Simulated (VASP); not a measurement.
# Ba7Ti8O24 (a cell with a defect) in VASP: single point with LDA

Aim: the single point of Ba7Ti8O24 (a cell with a defect) with LDA.

Everything below comes from runs of VASP 6.6.1. Logs are shortened: lines on timing, memory, paths and dates and some standing lists are left out, and cuts for length are marked.

## 1. The cell of the first run

The cell holds a defect, 39 atoms: a = 7.968 Å, b = 8.037 Å, c = 8.037 Å, α = 89.82°, β = 90.00°, γ = 90.00°.

## 2. Single point, LDA

INCAR

```
ALGO = Normal
EDIFF = 1E-7
ENCUT = 520
ISIF = 2
ISMEAR = -1
LASPH = True
LCHARG = False
LREAL = Auto
LWAVE = False
NBANDS = 180
NELM = 60
PREC = Accurate
SIGMA = 0.05
```

KPOINTS

```
k-points
0
Gamma
  2 2 2
```

POSCAR

```
Ba7Ti8O24
1.0
    7.9682000000      0.0000000000      0.0000000000
    0.0000000000      5.6741000000      5.6916000000
    0.0000000000     -5.6741000000      5.6916000000
Ba Ti O
7 8 24
Direct
    0.0000000000      0.0041657041      0.0045440214
    0.0000000000      0.0038309996      0.5038309996
    0.5000000000      0.5044702816      0.0044702816
    0.0000000000      0.5045440214      0.5041657041
    0.5000000000      0.0034791076      0.0032225548
    0.5000000000      0.0040299870      0.5040299870
    0.5000000000      0.5032225548      0.5034791076
    0.2455837663      0.2663752562      0.2560061652
    0.2451186424      0.2655065145      0.7655065145
    0.2461389050      0.7579549866      0.2579549866
    0.2455837663      0.7560061652      0.7663752562
    0.7544162337      0.2663752562      0.2560061652
    0.7548813576      0.2655065145      0.7655065145
    0.7538610950      0.7579549866      0.2579549866
    0.7544162337      0.7560061652      0.7663752562
    0.0000000000      0.2417881645      0.2502753845
    0.2493448987      0.2465675486      0.4889896599
    0.2549363413      0.4924620748      0.2512612006
    0.0000000000      0.2427142675      0.7427142675
    0.2545377284      0.2425303187      0.9925200173
    0.2545377284      0.4925200173      0.7425303187
    0.0000000000      0.7503398835      0.2503398835
    0.2496889043      0.7456140434      0.4890134915
    0.2496889043      0.9890134915      0.2456140434
    0.0000000000      0.7502753845      0.7417881645
    0.2549363413      0.7512612006      0.9924620748
    0.2493448987      0.9889896599      0.7465675486
    0.5000000000      0.2459425126      0.2450320390
    0.7506551013      0.2465675486      0.4889896599
    0.7450636587      0.4924620748      0.2512612006
    0.5000000000      0.2459930110      0.7459930110
    0.7454622716      0.2425303187      0.9925200173
    0.7454622716      0.4925200173      0.7425303187
    0.5000000000      0.7454495268      0.2454495268
    0.7503110957      0.7456140434      0.4890134915
    0.7503110957      0.9890134915      0.2456140434
    0.5000000000      0.7450320390      0.7459425126
    0.7450636587      0.7512612006      0.9924620748
    0.7506551013      0.9889896599      0.7465675486
```

Potentials or basis: VASP PAW LDA potentials, release 64 (Ba_sv, Ti_sv, O).

Command:

```sh
$ cat potpaw_LDA.64/Ba_sv/POTCAR potpaw_LDA.64/Ti_sv/POTCAR potpaw_LDA.64/O/POTCAR > POTCAR
$ mpirun -np 1 vasp_std > vasp.out
```

OUTCAR:

```text
EDIFF = 1E-7
   ENCUT = 520
   ISIF = 2
   ISMEAR = -1
   LASPH = True
   LREAL = Auto
   NELM = 60
   PREC = Accurate

 ion  position               nearest neighbor table
   1  0.000  0.004  0.005-  16 2.75  24 2.78  36 2.78  32 2.79  20 2.79  22 2.84  19 2.84  27 2.87
                            39 2.87  38 2.88  26 2.88  25 2.94  11 3.39  15 3.39  14 3.45  10 3.45
   2  0.000  0.004  0.504-  19 2.72  17 2.79  27 2.79  29 2.79  39 2.79  25 2.79  16 2.79  23 2.88
                            35 2.88  36 2.88  24 2.88  22 2.89  10 3.42  14 3.42  11 3.50  12 3.50
   3  0.500  0.504  0.004-  34 2.74  26 2.78  30 2.78  18 2.78  38 2.78  37 2.83  28 2.83  33 2.88
                            21 2.88  20 2.88  32 2.88  31 2.94   9 3.39  13 3.39  11 3.44  12 3.44
   4  0.000  0.505  0.504-  25 2.75  23 2.78  35 2.78  33 2.79  21 2.79  22 2.84  19 2.84  17 2.87
                            29 2.87  18 2.88  30 2.88  16 2.94   8 3.39  12 3.39  10 3.45  14 3.45
   5  0.500  0.003  0.003-  20 2.74  32 2.74  28 2.76  24 2.79  36 2.79  26 2.82  38 2.82  31 2.84
                            34 2.84  27 2.87  39 2.87  37 2.94  11 3.42  15 3.42  14 3.49  10 3.49
   6  0.500  0.004  0.504-  31 2.75  27 2.79  29 2.79  17 2.79  39 2.79  37 2.84  28 2.84  35 2.88
                            36 2.88  23 2.88  24 2.88  34 2.94  10 3.46  14 3.46  11 3.54  12 3.54
   7  0.500  0.503  0.503-  21 2.74  33 2.74  37 2.76  35 2.79  23 2.79  30 2.82  18 2.82  31 2.84
                            34 2.84  17 2.87  29 2.87  28 2.94   8 3.42  12 3.42  10 3.49  14 3.49
   8  0.246  0.266  0.256-  18 1.82  17 1.88  16 1.97  28 2.04  20 2.13  24 2.23   4 3.39   7 3.42
                             3 3.44   2 3.50   1 3.52   6 3.54   5 3.57
   9  0.245  0.266  0.766-  20 1.83  21 1.83  19 1.97  31 2.04  27 2.23  17 2.23   3 3.39   1 3.45
[... 23 lines left out ...]
  26  0.255  0.751  0.992-  11 1.82  10 2.14   3 2.78   5 2.82   1 2.88
  27  0.249  0.989  0.747-  11 1.88   9 2.23   2 2.79   6 2.79   5 2.87   1 2.87
  28  0.500  0.246  0.245-   8 2.04  12 2.04   5 2.76   3 2.83   6 2.84   7 2.94
  29  0.751  0.247  0.489-  12 1.88  13 2.23   2 2.79   6 2.79   7 2.87   4 2.87
  30  0.745  0.492  0.251-  12 1.82  14 2.14   3 2.78   7 2.82   4 2.88
  31  0.500  0.246  0.746-   9 2.04  13 2.04   6 2.75   5 2.84   7 2.84   3 2.94
  32  0.745  0.243  0.993-  13 1.83  12 2.13   5 2.74   1 2.79   3 2.88
  33  0.745  0.493  0.743-  13 1.83  15 2.13   7 2.74   4 2.79   3 2.88
  34  0.500  0.745  0.245-  10 2.03  14 2.03   3 2.74   5 2.84   7 2.84   6 2.94
  35  0.750  0.746  0.489-  14 1.86  15 2.23   4 2.78   7 2.79   2 2.88   6 2.88
  36  0.750  0.989  0.246-  14 1.86  12 2.23   1 2.78   5 2.79   2 2.88   6 2.88
  37  0.500  0.745  0.746-  11 2.04  15 2.04   7 2.76   3 2.83   6 2.84   5 2.94
  38  0.745  0.751  0.992-  15 1.82  14 2.14   3 2.78   5 2.82   1 2.88
  39  0.751  0.989  0.747-  15 1.88  13 2.23   2 2.79   6 2.79   5 2.87   1 2.87

  LATTYP: Found a base centered orthorhombic cell.
 ALAT       =    11.3482000000
 B/A-ratio  =     1.0030841896
 C/A-ratio  =     0.7021554079

  Lattice vectors:

 A1 = (   0.0000000000,   5.6741000000,  -5.6916000000)
 A2 = (   0.0000000000,   5.6741000000,   5.6916000000)
 A3 = (   7.9682000000,   0.0000000000,   0.0000000000)

Analysis of symmetry for initial positions (statically):
=====================================================================
 Subroutine PRICEL returns:
[... 202 lines left out ...]
  Fermi-wavevector in a.u.,A,eV,Ry     =   1.382573  2.612685 26.007662  1.911509
  Thomas-Fermi vector in A             =   2.507252
   LORBIT       =      0    0 simple, 1 ext, 2 COOP (PROOUT), +10 PAW based schemes
   GGA     = CA    functional components
   LHFCALC =     F    Hartree Fock is set to
   AEXX    =    0.0000 exact exchange contribution
   IVDW    =     0    specifies the selected vdW correction
   LEPSILON=     F    determine dielectric tensor
   LRPA    =     F    only Hartree local field effects (RPA)
 non-spin polarized calculation
  energy-cutoff  :      520.00
  volume of cell :      514.66
 maximum number of plane-waves:     13884
 NGX is ok and might be reduce to    60
   NGX = 29   NGY = 29   NGZ = 29

 number of electron     309.9999978 magnetization

 Free energy of the ion-electron system (eV)
  ---------------------------------------------------
  ext. energy  EPLUGINS =         0.00000000
  ---------------------------------------------------
  free energy    TOTEN  =      -341.38082079 eV

  energy without entropy =     -341.29685082  energy(sigma->0) =     -341.33883580

 E-fermi :   2.7938     XC(G=0): -11.3888

 val. band max:        2.7870584112   @ k =   0.5000   0.0000   0.0000
 cond. band min:       2.8103345241   @ k =   0.0000   0.0000   0.0000
 fundamental gap:      0.0232761129
 Fermi energy:         2.7938452879

 k-point     1 :       0.0000    0.0000    0.0000
  band No.  band energies     occupation
      1     -52.6955      2.00000
      2     -52.6942      2.00000
      3     -52.6720      2.00000
      4     -52.6707      2.00000
      5     -52.6702      2.00000
      6     -52.6699      2.00000
[... 1009 lines left out ...]
    166       6.2954      0.00000
    167       6.3146      0.00000
 [bands above 167 left out]

------------------------ aborting loop because EDIFF is reached ----------------------------------------

  FORCE on cell =-STRESS in cart. coord.  units (eV):
  Direction    XX          YY          ZZ          XY          YZ          ZX
  --------------------------------------------------------------------------------------
  -------------------------------------------------------------------------------------
  Total      -22.5034192    -14.5802329    -13.9895456      0.0000000      0.0000000      0.0000000
  in kB      -70.0547381    -45.3892979    -43.5504464      0.0000000      0.0000000      0.0000000
  external PRESSURE =     -52.9981608 kB  Pullay stress =       0.0000000 kB

 VOLUME and BASIS-vectors are now :
 -----------------------------------------------------------------------------
  energy-cutoff  :      520.00
  volume of cell :      514.66
      direct lattice vectors                 reciprocal lattice vectors
     7.968200000  0.000000000  0.000000000     0.125498858  0.000000000  0.000000000
     0.000000000  5.674100000  5.691600000     0.000000000  0.088119702  0.087848760
     0.000000000 -5.674100000  5.691600000     0.000000000 -0.088119702  0.087848760

 POSITION                                       TOTAL-FORCE (eV/Angst)
 -----------------------------------------------------------------------------------
      0.00000     -0.00215      0.04957        -0.000000      0.006018     -0.048444
      0.00000     -2.83705      2.88941        -0.000000      0.000000     -0.046448
      3.98410      2.83705      2.89669        -0.000000      0.000000     -0.048147
      0.00000      0.00215      5.74117        -0.000000     -0.006018     -0.048444
      3.98410      0.00146      0.03814        -0.000000     -0.001486     -0.045627
      3.98410     -2.83705      2.89167        -0.000000      0.000000     -0.045549
[... 31 lines left out ...]
      5.93682     -1.36860      9.92458         0.034620     -0.094894      0.071439
      5.98137      1.37553      9.87810        -0.010598      0.045493      0.057306
 -----------------------------------------------------------------------------------
    total drift:                                0.000000      0.000003     -0.002102

  FREE ENERGIE OF THE ION-ELECTRON SYSTEM (eV)
  ---------------------------------------------------
  free  energy   TOTEN  =      -341.3808207869 eV

  energy  without entropy=     -341.2968508198  energy(sigma->0) =     -341.33883580
```

It took 32 min on 1 thread of Oxide Virtual Turin-like, shared host; peak memory 0.57 GiB.

What came out:

| Quantity | Value |
| --- | --- |
| Free energy | -341.3808 eV |
| Pressure | -5.3 GPa |
| Largest force | 0.155 eV/Å |
| Band gap on the k mesh | zero (bands 155 and 156 overlap by 0.47 eV) |

Forces in eV/Å, atoms in the order of the input:
```
Ba   0.000  0.006 -0.048
Ba   0.000  0.000 -0.046
Ba   0.000  0.000 -0.048
Ba   0.000 -0.006 -0.048
Ba   0.000 -0.001 -0.046
Ba   0.000  0.000 -0.046
Ba   0.000  0.001 -0.046
Ti   0.001 -0.010 -0.124
Ti   0.000  0.000 -0.107
Ti  -0.007  0.000 -0.155
Ti   0.001  0.010 -0.124
Ti  -0.001 -0.010 -0.124
Ti   0.000  0.000 -0.107
Ti   0.007  0.000 -0.155
Ti  -0.001  0.010 -0.124
O    0.000  0.029  0.030
O    0.011 -0.045  0.057
O   -0.035  0.095  0.071
O    0.000  0.000  0.042
O   -0.021 -0.034  0.091
O   -0.021  0.034  0.091
O    0.000  0.000 -0.014
O    0.014 -0.055  0.069
O    0.014  0.055  0.069
O    0.000 -0.029  0.030
O   -0.035 -0.095  0.071
O    0.011  0.045  0.057
O    0.000  0.000  0.024
O   -0.011 -0.045  0.057
O    0.035  0.095  0.071
O    0.000  0.000  0.034
O    0.021 -0.034  0.091
O    0.021  0.034  0.091
O    0.000  0.000  0.024
O   -0.014 -0.055  0.069
O   -0.014  0.055  0.069
O    0.000  0.000  0.024
O    0.035 -0.095  0.071
O   -0.011  0.045  0.057
```

Caveat: the k points lie up to 0.39 Å⁻¹ apart; spin-orbit coupling is left out, which moves the levels of the heavy elements; semilocal functionals often make such compounds metallic where correlation or magnetic order opens a gap, which also shifts bond lengths.

The gap in the log of VASP goes by the Fermi energy; the results here count the filled bands.